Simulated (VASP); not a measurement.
# BeC2 (P-3m1) in VASP: single point with PBE

Aim: the single point of BeC2 with PBE.

Everything below comes from runs of VASP 6.6.1. Logs are shortened: lines on timing, memory, paths and dates and some standing lists are left out, and cuts for length are marked.

## 1. The cell of the first run

It takes space group P-3m1 (No. 164, trigonal). Conventional cell: a = 2.471 Å, b = 2.471 Å, c = 3.698 Å, α = 90.00°, β = 90.00°, γ = 120.00°. Be (site symmetry -3m) has 12 C at 2.13 to 2.55 Å and 6 Be at 2.47 Å within 2.8 Å. C (site symmetry 3m) has 3 C at 1.52 Å within 2.0 Å.

## 2. Single point, PBE

Contents of INCAR:

```
SYSTEM = BeC2
ALGO = Normal
EDIFF = 1E-6
ENCUT = 520
GGA = PE
ISIF = 2
ISMEAR = 0
LASPH = .True.
LCHARG = .False.
LREAL = .False.
LWAVE = .False.
NBANDS = 12
NELM = 80
PREC = Accurate
SIGMA = 0.1
```

Contents of KPOINTS:

```
k-points
0
Gamma
  21 21 12
  0 0 0
```

Contents of POSCAR:

```
BeC2
1.0
    2.4708792072      0.0000000000      0.0000000000
   -1.2354396036      2.1398441631      0.0000000000
    0.0000000000      0.0000000000      3.6983673567
Be C
1 2
Direct
    0.0000000000      0.0000000000      0.5000000000
    0.6666666667      0.3333333333      0.9275133737
    0.3333333333      0.6666666667      0.0724866263
```

Potentials or basis: VASP PAW PBE potentials, release 64 (Be, C).

Started as:

```sh
$ cat potpaw_PBE.64/Be/POTCAR potpaw_PBE.64/C/POTCAR > POTCAR
$ mpirun -np 1 vasp_std > vasp.out
```

OUTCAR:

```text
SYSTEM = BeC2
   EDIFF = 1E-6
   ENCUT = 520
   GGA = PE
   ISIF = 2
   ISMEAR = 0
   LASPH = .True.
   LREAL = .False.
   NELM = 80
   PREC = Accurate

 ion  position               nearest neighbor table
   1  0.000  0.000  0.500-   2 2.13   3 2.13   3 2.13   2 2.13   2 2.13   3 2.13
   2  0.667  0.333  0.928-   3 1.52   3 1.52   3 1.52   1 2.13   1 2.13   1 2.13
   3  0.333  0.667  0.072-   2 1.52   2 1.52   2 1.52   1 2.13   1 2.13   1 2.13

  LATTYP: Found a hexagonal cell.
 ALAT       =     2.4708792072
 C/A-ratio  =     1.4967819333

  Lattice vectors:

 A1 = (   2.4708792072,   0.0000000000,   0.0000000000)
 A2 = (  -1.2354396036,   2.1398441631,   0.0000000000)
 A3 = (   0.0000000000,   0.0000000000,   3.6983673567)

Analysis of symmetry for initial positions (statically):
=====================================================================
 Subroutine PRICEL returns:
 Original cell was already a primitive cell.

 Routine SETGRP: Setting up the symmetry group for a
 hexagonal supercell.

 Subroutine GETGRP returns: Found 12 space group operations
 (whereof 12 operations were pure point group operations)
 out of a pool of 24 trial point group operations.

The static configuration has the point symmetry D_3d.

Analysis of symmetry for dynamics (positions and initial velocities):
=====================================================================
 Subroutine PRICEL returns:
 Original cell was already a primitive cell.

 Routine SETGRP: Setting up the symmetry group for a
 hexagonal supercell.

 Subroutine GETGRP returns: Found 12 space group operations
 (whereof 12 operations were pure point group operations)
 out of a pool of 24 trial point group operations.

The dynamic configuration has the point symmetry D_3d.

 Subroutine INISYM returns: Found 12 space group operations
 (whereof 12 operations are pure point group operations),
 and found     1 'primitive' translations

----------------------------------------------------------------------------------------

                                     Primitive cell

  volume of cell :      19.5544

  direct lattice vectors                    reciprocal lattice vectors
     2.470879207  0.000000000  0.000000000     0.404714240  0.233661875  0.000000000
    -1.235439604  2.139844163  0.000000000     0.000000000  0.467323751  0.000000000
     0.000000000  0.000000000  3.698367357     0.000000000  0.000000000  0.270389581

  length of vectors
     2.470879207  2.470879207  3.698367357     0.467323751  0.467323751  0.270389581

  position of ions in fractional coordinates (direct lattice)
     0.000000000  0.000000000  0.500000000
     0.666666667  0.333333333  0.927513374
     0.333333333  0.666666667  0.072486626

  ion indices of the primitive-cell ions
   primitive index   ion index
                 1           1
                 2           2
                 3           3

----------------------------------------------------------------------------------------

 KPOINTS: k-points

Automatic generation of k-mesh.
 Grid dimensions read from file:
 generate k-points for:   21   21   12

 Generating k-lattice:

  Cartesian coordinates                     Fractional coordinates (reciprocal lattice)
     0.019272107  0.011126756  0.000000000     0.047619048 -0.000000000  0.000000000
     0.000000000  0.022253512  0.000000000     0.000000000  0.047619048  0.000000000
     0.000000000  0.000000000  0.022532465     0.000000000  0.000000000  0.083333333

  Length of vectors
     0.022253512  0.022253512  0.022532465

  Shift w.r.t. Gamma in fractional coordinates (k-lattice)
     0.000000000  0.000000000  0.000000000

 Subroutine IBZKPT returns following result:
 ===========================================

 Found    521 irreducible k-points:

 Following reciprocal coordinates:
            Coordinates               Weight
  0.000000  0.000000  0.000000      1.000000
  0.047619 -0.000000  0.000000      6.000000
  0.095238  0.000000  0.000000      6.000000
  0.142857  0.000000  0.000000      6.000000
  0.190476  0.000000  0.000000      6.000000
  0.238095  0.000000  0.000000      6.000000
[... 16 lines left out ...]
  0.142857  0.095238  0.000000     12.000000
  0.190476  0.095238  0.000000     12.000000
 [... further k-points ...]
   k-points           NKPTS =    521   k-points in BZ     NKDIM =    521   number of bands    NBANDS=     12
   number of dos      NEDOS =    301   number of ions     NIONS =      3
   total plane-waves  NPLWV =   9072
   dimension x,y,z NGX =    18 NGY =   18 NGZ =   28
   dimension x,y,z NGXF=    36 NGYF=   36 NGZF=   56
   ions per type =               1   2
   NGX,Y,Z   is equivalent  to a cutoff of  12.11, 12.11, 12.59 a.u.
   NGXF,Y,Z  is equivalent  to a cutoff of  24.22, 24.22, 25.17 a.u.
 SYSTEM =  BeC2
   PREC   = accura    normal or accurate (medium, high low for compatibility)
   ISTART =      0    job   : 0-new  1-cont  2-samecut
   ICHARG =      2    charge: 1-file 2-atom 10-const
   ISPIN  =      1    spin polarized calculation?
   LNONCOLLINEAR =      F non collinear calculations
   LSORBIT =      F    spin-orbit coupling
   LASPH  =      T    aspherical Exc in radial PAW
   ENCUT  =  520.0 eV  38.22 Ry    6.18 a.u.   4.59  4.59  6.88*2*pi/ulx,y,z
   NELM   =     80;   NELMIN=  2; NELMDL= -5     # of ELM steps
   EDIFF  = 0.1E-05   stopping-criterion for ELM
   LREAL  =      F    real-space projection
[... 7 lines left out ...]
   TEBEG  =    0.0;   TEEND  =   0.0 temperature during run
   PSTRESS=    0.0 pullay stress
   NELECT =      10.0000    total number of electrons
   NUPDOWN=      -1.0000    fix difference up-down
   EMIN   =  10.00;   EMAX   =-10.00  energy-range for DOS
   EFERMI =   0.00;   METHOD = LEGACY
   ISMEAR =     0;   SIGMA  =   0.10  broadening in eV -4-tet -1-fermi 0-gaus
   EFERMI_NEDOS =   21; number of points for ismear=-14 and -15
   IALGO  =     38    algorithm
   IMIX   =      4    mixing-type and parameters
     AMIX     =   0.40;   BMIX     =  1.00
     AMIX_MAG =   1.60;   BMIX_MAG =  1.00
  volume/ion in A,a.u.               =       6.52        43.99
  Fermi-wavevector in a.u.,A,eV,Ry     =   1.309163  2.473959 23.319117  1.713907
  Thomas-Fermi vector in A             =   2.439780
   LORBIT       =      0    0 simple, 1 ext, 2 COOP (PROOUT), +10 PAW based schemes
   GGA     = PE    functional components
   LHFCALC =     F    Hartree Fock is set to
   AEXX    =    0.0000 exact exchange contribution
   IVDW    =     0    specifies the selected vdW correction
   LEPSILON=     F    determine dielectric tensor
   LRPA    =     F    only Hartree local field effects (RPA)
 non-spin polarized calculation
 Gauss-broadening in eV      SIGMA  =   0.10
  energy-cutoff  :      520.00
  volume of cell :       19.55
 maximum number of plane-waves:       541
   NGX =  9   NGY =  9   NGZ = 13

 number of electron      10.0000000 magnetization

 number of electron       9.9999997 magnetization

 Free energy of the ion-electron system (eV)
  ---------------------------------------------------
  ext. energy  EPLUGINS =         0.00000000
  ---------------------------------------------------
  free energy    TOTEN  =       -20.15135412 eV

  energy without entropy =      -20.15018249  energy(sigma->0) =      -20.15076830

 E-fermi :   9.8376     XC(G=0): -12.1547

 val. band max:        9.8363801734   @ k =   0.0952   0.0000   0.5000
 cond. band min:       9.8942754783   @ k =   0.1905   0.0476   0.5000
 fundamental gap:      0.0578953049
 Fermi energy:         9.8376110767

 k-point     1 :       0.0000    0.0000    0.0000
  band No.  band energies     occupation
      1     -11.2970      2.00000
      2      -0.5724      2.00000
      3       3.4435      2.00000
      4       7.3469      2.00000
      5       7.3469      2.00000
      6      15.4352      0.00000
      7      15.4352      0.00000
      8      19.1111      0.00000
      9      19.5717      0.00000
     10      22.2158      0.00000
     11      23.8433      0.00000
     12      23.8433      0.00000

 k-point     2 :       0.0476   -0.0000    0.0000
  band No.  band energies     occupation
      1     -11.2399      2.00000
      2      -0.5095      2.00000
      3       3.4857      2.00000
      4       7.0609      2.00000
      5       7.2100      2.00000
      6      15.4226      0.00000
      7      15.6264      0.00000
      8      18.9888      0.00000
      9      19.6749      0.00000
     10      22.1217      0.00000
     11      23.6552      0.00000
     12      23.6792      0.00000

 k-point     3 :       0.0952    0.0000    0.0000
  band No.  band energies     occupation
      1     -11.0683      2.00000
      2      -0.3213      2.00000
      3       3.6113      2.00000
      4       6.2784      2.00000
      5       6.8431      2.00000
      6      15.3423      0.00000
      7      16.1469      0.00000
      8      18.6198      0.00000
      9      19.9236      0.00000
     10      21.7607      0.00000
     11      23.2461      0.00000
     12      23.2904      0.00000
[... 286 lines left out ...]
 k-point    23 :       0.1429    0.0952    0.0000
  band No.  band energies     occupation
      1     -10.2139      2.00000
      2       0.6039      2.00000
      3       3.6642      2.00000
      4       4.2148      2.00000
      5       5.1171      2.00000
      6      15.1692      0.00000
      7      17.1891      0.00000
      8      17.3522      0.00000
      9      18.9648      0.00000
     10      20.2500      0.00000
     11      21.7189      0.00000
     12      23.8208      0.00000

 k-point    24 :       0.1905    0.0952    0.0000
  band No.  band energies     occupation
      1      -9.7043      2.00000
      2       1.1281      2.00000
      3       2.4130      2.00000
      4       4.3814      2.00000
      5       4.6653      2.00000
      6      14.5725      0.00000
      7      16.5595      0.00000
      8      17.4803      0.00000
      9      18.3571      0.00000
     10      19.6684      0.00000
     11      21.3454      0.00000
     12      24.4835      0.00000

 [... further k-points ...]

------------------------ aborting loop because EDIFF is reached ----------------------------------------

  FORCE on cell =-STRESS in cart. coord.  units (eV):
  Direction    XX          YY          ZZ          XY          YZ          ZX
  --------------------------------------------------------------------------------------
  -------------------------------------------------------------------------------------
  Total        0.0748425      0.0748425      0.0290332      0.0000000      0.0000000      0.0000000
  in kB        6.1321855      6.1321855      2.3788217      0.0000000      0.0000000      0.0000000
  external PRESSURE =       4.8810642 kB  Pullay stress =       0.0000000 kB

 VOLUME and BASIS-vectors are now :
 -----------------------------------------------------------------------------
  energy-cutoff  :      520.00
  volume of cell :       19.55
      direct lattice vectors                 reciprocal lattice vectors
     2.470879207  0.000000000  0.000000000     0.404714240  0.233661875  0.000000000
    -1.235439604  2.139844163  0.000000000     0.000000000  0.467323751  0.000000000
     0.000000000  0.000000000  3.698367357     0.000000000  0.000000000  0.270389581

 POSITION                                       TOTAL-FORCE (eV/Angst)
 -----------------------------------------------------------------------------------
      0.00000      0.00000      1.84918        -0.000000      0.000000      0.000000
      1.23544      0.71328      3.43029         0.000000      0.000000     -0.016810
     -0.00000      1.42656      0.26808        -0.000000      0.000000      0.016810
 -----------------------------------------------------------------------------------
    total drift:                               -0.000000     -0.000000     -0.000000

  FREE ENERGIE OF THE ION-ELECTRON SYSTEM (eV)
  ---------------------------------------------------
  free  energy   TOTEN  =       -20.1513541155 eV

  energy  without entropy=      -20.1501824895  energy(sigma->0) =      -20.15076830
```

Run time: 72 s. Hardware: 1 thread of Intel Xeon Platinum 8488C (Sapphire Rapids), shared host; peak memory 0.22 GiB.

Results:

| Quantity | Value |
| --- | --- |
| Free energy | -20.1514 eV |
| Pressure | 0.5 GPa |
| Largest force | 0.017 eV/Å |
| Band gap on the k mesh | zero (band 5 reaches 9.96 eV, above the bottom of band 6 at 9.54 eV) |

Forces in eV/Å, atoms in the order of the input:
```
Be   0.000  0.000  0.000
C    0.000  0.000 -0.017
C    0.000  0.000  0.017
```
